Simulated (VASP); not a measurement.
# MoS2 in VASP: single point with PBEsol+D4

Aim: the single point of MoS2 with PBEsol+D4.

Everything below comes from runs of VASP 6.6.1. Logs are shortened: lines on timing, memory, paths and dates and some standing lists are left out, and cuts for length are marked.

**1. The cell of the first run**

The cell holds a slab with vacuum, 3 atoms: a = 3.125 Å, b = 3.125 Å, c = 25.111 Å, α = 90.00°, β = 90.00°, γ = 120.00°.

**2. Single point, PBEsol+D4**

INCAR

```
ALGO = Normal
DIPOL = 0.5 0.5 0.650
EDIFF = 1E-6
ENCUT = 400
GGA = PS
GGA_COMPAT = F
IDIPOL = 3
ISIF = 2
ISMEAR = 0
IVDW = 13
LASPH = T
LCHARG = F
LDIPOL = T
LREAL = F
LWAVE = F
NBANDS = 20
NELM = 120
NELMDL = -8
PREC = Accurate
SIGMA = 0.04
```

KPOINTS

```
k-points
0
Gamma
  12 12 1
```

POSCAR

```
MoS2
1.0
    3.1250602447      0.0000000000      0.0000000000
   -1.5625301224      2.7063815603      0.0000000000
    0.0000000000      0.0000000000     25.1105868190
S Mo
2 1
Direct
    0.3333333333      0.6666666667      0.5867992281
    0.3333333333      0.6666666667      0.7126206688
    1.0000000000      0.0000000000      0.6506577562
```

Potentials or basis: VASP PAW PBE potentials, release 64 (S, Mo_sv).

Launch:

```console
> cat potpaw_PBE.64/S/POTCAR potpaw_PBE.64/Mo_sv/POTCAR > POTCAR
> mpirun -np 1 vasp_std > vasp.out
```

OUTCAR:

```text
EDIFF = 1E-6
   ENCUT = 400
   GGA = PS
   ISIF = 2
   ISMEAR = 0
   IVDW = 13
   LASPH = T
   LREAL = F
   NELM = 120
   NELMDL = -8
   PREC = Accurate

 ion  position               nearest neighbor table
   1  0.333  0.667  0.587-   3 2.41   3 2.41   3 2.41
   2  0.333  0.667  0.713-   3 2.38   3 2.38   3 2.38
   3  0.000  0.000  0.651-   2 2.38   2 2.38   2 2.38   1 2.41   1 2.41   1 2.41

  LATTYP: Found a hexagonal cell.
 ALAT       =     3.1250602447
 C/A-ratio  =     8.0352328764

  Lattice vectors:

 A1 = (   3.1250602447,   0.0000000000,   0.0000000000)
 A2 = (  -1.5625301224,   2.7063815603,   0.0000000000)
 A3 = (   0.0000000000,   0.0000000000,  25.1105868190)

Analysis of symmetry for initial positions (statically):
=====================================================================
 Subroutine PRICEL returns:
 Original cell was already a primitive cell.

 Routine SETGRP: Setting up the symmetry group for a
 hexagonal supercell.

 Subroutine GETGRP returns: Found  6 space group operations
 (whereof  6 operations were pure point group operations)
 out of a pool of 24 trial point group operations.

The static configuration has the point symmetry C_3v.

Analysis of symmetry for dynamics (positions and initial velocities):
=====================================================================
 Subroutine PRICEL returns:
 Original cell was already a primitive cell.

 Routine SETGRP: Setting up the symmetry group for a
 hexagonal supercell.

 Subroutine GETGRP returns: Found  6 space group operations
 (whereof  6 operations were pure point group operations)
 out of a pool of 24 trial point group operations.

The dynamic configuration has the point symmetry C_3v.

 Subroutine INISYM returns: Found  6 space group operations
 (whereof  6 operations are pure point group operations),
 and found     1 'primitive' translations

----------------------------------------------------------------------------------------

                                     Primitive cell

  volume of cell :     212.3754

  direct lattice vectors                    reciprocal lattice vectors
     3.125060245  0.000000000  0.000000000     0.319993831  0.184748525  0.000000000
    -1.562530122  2.706381560  0.000000000     0.000000000  0.369497049  0.000000000
     0.000000000  0.000000000 25.110586819     0.000000000  0.000000000  0.039823840

  length of vectors
     3.125060245  3.125060245 25.110586819     0.369497049  0.369497049  0.039823840

  position of ions in fractional coordinates (direct lattice)
     0.333333333  0.666666667  0.586799228
     0.333333333  0.666666667  0.712620669
     0.000000000  0.000000000  0.650657756

  ion indices of the primitive-cell ions
   primitive index   ion index
                 1           1
                 2           2
                 3           3

----------------------------------------------------------------------------------------

 KPOINTS: k-points

Automatic generation of k-mesh.
 Grid dimensions read from file:
 generate k-points for:   12   12    1

 Generating k-lattice:

  Cartesian coordinates                     Fractional coordinates (reciprocal lattice)
     0.026666153  0.015395710  0.000000000     0.083333333  0.000000000  0.000000000
     0.000000000  0.030791421  0.000000000     0.000000000  0.083333333  0.000000000
     0.000000000  0.000000000  0.039823840     0.000000000  0.000000000  1.000000000

  Length of vectors
     0.030791421  0.030791421  0.039823840

  Shift w.r.t. Gamma in fractional coordinates (k-lattice)
     0.000000000  0.000000000  0.000000000

 Subroutine IBZKPT returns following result:
 ===========================================

 Found     19 irreducible k-points:

 Following reciprocal coordinates:
            Coordinates               Weight
  0.000000  0.000000  0.000000      1.000000
  0.083333 -0.000000  0.000000      6.000000
  0.166667 -0.000000  0.000000      6.000000
  0.250000 -0.000000  0.000000      6.000000
  0.333333 -0.000000  0.000000      6.000000
  0.416667 -0.000000  0.000000      6.000000
[... 11 lines left out ...]
  0.333333  0.250000  0.000000     12.000000
  0.333333  0.333333  0.000000      2.000000
   k-points           NKPTS =     19   k-points in BZ     NKDIM =     19   number of bands    NBANDS=     20
   number of dos      NEDOS =    301   number of ions     NIONS =      3
   total plane-waves  NPLWV =  67200
   dimension x,y,z NGX =    20 NGY =   20 NGZ =  168
   dimension x,y,z NGXF=    40 NGYF=   40 NGZF=  336
   ions per type =               2   1
   NGX,Y,Z   is equivalent  to a cutoff of  10.64, 10.64, 11.12 a.u.
   NGXF,Y,Z  is equivalent  to a cutoff of  21.28, 21.28, 22.25 a.u.
 SYSTEM =  unknown system
   PREC   = accura    normal or accurate (medium, high low for compatibility)
   ISTART =      0    job   : 0-new  1-cont  2-samecut
   ICHARG =      2    charge: 1-file 2-atom 10-const
   ISPIN  =      1    spin polarized calculation?
   LNONCOLLINEAR =      F non collinear calculations
   LSORBIT =      F    spin-orbit coupling
   LASPH  =      T    aspherical Exc in radial PAW
   ENCUT  =  400.0 eV  29.40 Ry    5.42 a.u.   5.10  5.10 40.95*2*pi/ulx,y,z
   NELM   =    120;   NELMIN=  2; NELMDL= -8     # of ELM steps
   EDIFF  = 0.1E-05   stopping-criterion for ELM
   LREAL  =      F    real-space projection
   EDIFFG = 0.1E-04   stopping-criterion for IOM
   NSW    =      0    number of steps for IOM
   IBRION =     -1    ionic relax: 0-MD 1-quasi-New 2-CG
   NFREE  =      0    steps in history (QN), initial steepest desc. (CG)
   ISIF   =      2    stress and relaxation
   ISYM   =      2    0-nonsym 1-usesym 2-fastsym
   POTIM  = 0.5000    time-step for ionic-motion
   TEBEG  =    0.0;   TEEND  =   0.0 temperature during run
   PSTRESS=    0.0 pullay stress
   NELECT =      26.0000    total number of electrons
   NUPDOWN=      -1.0000    fix difference up-down
   EMIN   =  10.00;   EMAX   =-10.00  energy-range for DOS
   EFERMI =   0.00;   METHOD = LEGACY
   ISMEAR =     0;   SIGMA  =   0.04  broadening in eV -4-tet -1-fermi 0-gaus
   EFERMI_NEDOS =   21; number of points for ismear=-14 and -15
   IALGO  =     38    algorithm
   IMIX   =      4    mixing-type and parameters
     AMIX     =   0.40;   BMIX     =  1.00
     AMIX_MAG =   1.60;   BMIX_MAG =  1.00
  volume/ion in A,a.u.               =      70.79       477.73
  Fermi-wavevector in a.u.,A,eV,Ry     =   0.812889  1.536137  8.990571  0.660788
  Thomas-Fermi vector in A             =   1.922514
   LORBIT       =      0    0 simple, 1 ext, 2 COOP (PROOUT), +10 PAW based schemes
   GGA     = PS    functional components
   LHFCALC =     F    Hartree Fock is set to
   AEXX    =    0.0000 exact exchange contribution
   IVDW    =    13    specifies the selected vdW correction
   LEPSILON=     F    determine dielectric tensor
   LRPA    =     F    only Hartree local field effects (RPA)
 non-spin polarized calculation
 Gauss-broadening in eV      SIGMA  =   0.04
  energy-cutoff  :      400.00
  volume of cell :      212.38
 maximum number of plane-waves:      3883
   NGX = 11   NGY = 11   NGZ = 81

 dipolmoment           0.000000      0.000000     -0.001231 electrons x Angstroem

 number of electron      26.0000002 magnetization

 dipolmoment           0.000000      0.000000      0.001631 electrons x Angstroem

 Free energy of the ion-electron system (eV)
  ---------------------------------------------------
  ext. energy  EPLUGINS =         0.00000000
  ---------------------------------------------------
  free energy    TOTEN  =       -23.40705309 eV

  energy without entropy =      -23.40705309  energy(sigma->0) =      -23.40705309

 E-fermi :  -2.3982     XC(G=0):  -3.1306

 val. band max:       -2.7001561953   @ k =   0.3333   0.3333   0.0000
 cond. band min:      -0.8410353961   @ k =   0.1667   0.1667   0.0000
 fundamental gap:      1.8591207992
 Fermi energy:        -2.3981861834

 k-point     1 :       0.0000    0.0000    0.0000
  band No.  band energies     occupation
      1     -63.4073      2.00000
      2     -37.6279      2.00000
      3     -37.3403      2.00000
      4     -37.3403      2.00000
      5     -16.9369      2.00000
      6     -15.6379      2.00000
[... 12 lines left out ...]
     19       2.9059      0.00000
     20       3.3352      0.00000

 k-point     2 :       0.0833   -0.0000    0.0000
  band No.  band energies     occupation
      1     -63.4040      2.00000
      2     -37.6219      2.00000
      3     -37.3711      2.00000
      4     -37.3472      2.00000
      5     -16.8256      2.00000
      6     -15.5896      2.00000
[... 12 lines left out ...]
     19       3.0484      0.00000
     20       3.4972      0.00000

 k-point     3 :       0.1667   -0.0000    0.0000
  band No.  band energies     occupation
      1     -63.3953      2.00000
      2     -37.6052      2.00000
      3     -37.4553      2.00000
      4     -37.3663      2.00000
      5     -16.5080      2.00000
      6     -15.4519      2.00000
[... 12 lines left out ...]
     19       3.4623      0.00000
     20       3.9262      0.00000

 k-point     4 :       0.2500   -0.0000    0.0000
  band No.  band energies     occupation
      1     -63.3832      2.00000
      2     -37.5826      2.00000
      3     -37.5686      2.00000
      4     -37.3924      2.00000
      5     -16.0349      2.00000
      6     -15.2482      2.00000
[... 314 lines left out ...]
 k-point    18 :       0.3333    0.2500    0.0000
  band No.  band energies     occupation
      1     -63.3547      2.00000
      2     -37.7123      2.00000
      3     -37.5755      2.00000
      4     -37.5279      2.00000
      5     -14.6819      2.00000
      6     -14.5827      2.00000
[... 12 lines left out ...]
     19       5.5678      0.00000
     20       6.6567      0.00000

 k-point    19 :       0.3333    0.3333    0.0000
  band No.  band energies     occupation
      1     -63.3531      2.00000
      2     -37.6777      2.00000
      3     -37.6291      2.00000
      4     -37.5248      2.00000
      5     -14.6158      2.00000
      6     -14.5094      2.00000
[... 12 lines left out ...]
     19       4.8479      0.00000
     20       6.9506      0.00000

------------------------ aborting loop because EDIFF is reached ----------------------------------------

 vacuum level on the upper side and lower side of the slab       (xc-potential included)         0.009        -0.025

  DFT-D4 for vdW energy calculation

  Edisp (eV):   -0.51270

  FORCE on cell =-STRESS in cart. coord.  units (eV):
  Direction    XX          YY          ZZ          XY          YZ          ZX
  --------------------------------------------------------------------------------------
  -------------------------------------------------------------------------------------
  Total      -0.45249    -0.45249    -1.20281     0.00000     0.00000    -0.00000
  in kB      -3.41362    -3.41362    -9.07406     0.00000     0.00000    -0.00000
  external pressure =       -5.30 kB  Pullay stress =        0.00 kB

 VOLUME and BASIS-vectors are now :
 -----------------------------------------------------------------------------
  energy-cutoff  :      400.00
  volume of cell :      212.38
      direct lattice vectors                 reciprocal lattice vectors
     3.125060245  0.000000000  0.000000000     0.319993831  0.184748525  0.000000000
    -1.562530122  2.706381560  0.000000000     0.000000000  0.369497049  0.000000000
     0.000000000  0.000000000 25.110586819     0.000000000  0.000000000  0.039823840

 POSITION                                       TOTAL-FORCE (eV/Angst)
 -----------------------------------------------------------------------------------
     -0.00000      1.80425     14.73487         0.000000      0.000000      0.705425
     -0.00000      1.80425     17.89432         0.000000      0.000000      0.021987
      0.00000      0.00000     16.33840        -0.000000      0.000000     -0.727412
 -----------------------------------------------------------------------------------
    total drift:                               -0.000000      0.000000     -0.000115

  FREE ENERGIE OF THE ION-ELECTRON SYSTEM (eV)
  ---------------------------------------------------
  free  energy   TOTEN  =       -23.9197501637 eV

  energy  without entropy=      -23.9197501637  energy(sigma->0) =      -23.91975016

 vacuum level on the upper side and lower side of the slab         3.198         3.163
```

Run time: 2.4 min. Hardware: 1 thread of Intel Xeon 8259CL, shared host; peak memory 0.26 GiB.

What came out:

- Free energy: -23.9198 eV
- Largest force: 0.727 eV/Å
- Band gap on the k mesh: 1.86 eV (least direct gap 1.90 eV)
- Dispersion energy per atom: -0.171 eV

Forces in eV/Å, atoms in the order of the input:
```
S    0.000  0.000  0.705
S    0.000  0.000  0.022
Mo   0.000  0.000 -0.727
```

Levels at points of the mesh, in eV from the valence-band top:
| k point | band 9 | band 10 | band 11 | band 12 | band 13 | band 14 | band 15 | band 16 | band 17 | band 18 |
| --- | --- | --- | --- | --- | --- | --- | --- | --- | --- | --- |
| (0.00, 0.00, 0.00) | -2.52 | -1.98 | -1.36 | -1.36 | -0.21 | 2.89 | 2.89 | 3.16 | 3.16 | 5.47 |
| (0.50, 0.00, 0.00) | -4.18 | -3.14 | -2.04 | -0.81 | -0.69 | 2.47 | 2.93 | 3.91 | 4.42 | 6.21 |

Caveat: the PAW data sets were made with another functional, which shifts forces and pressure a little.
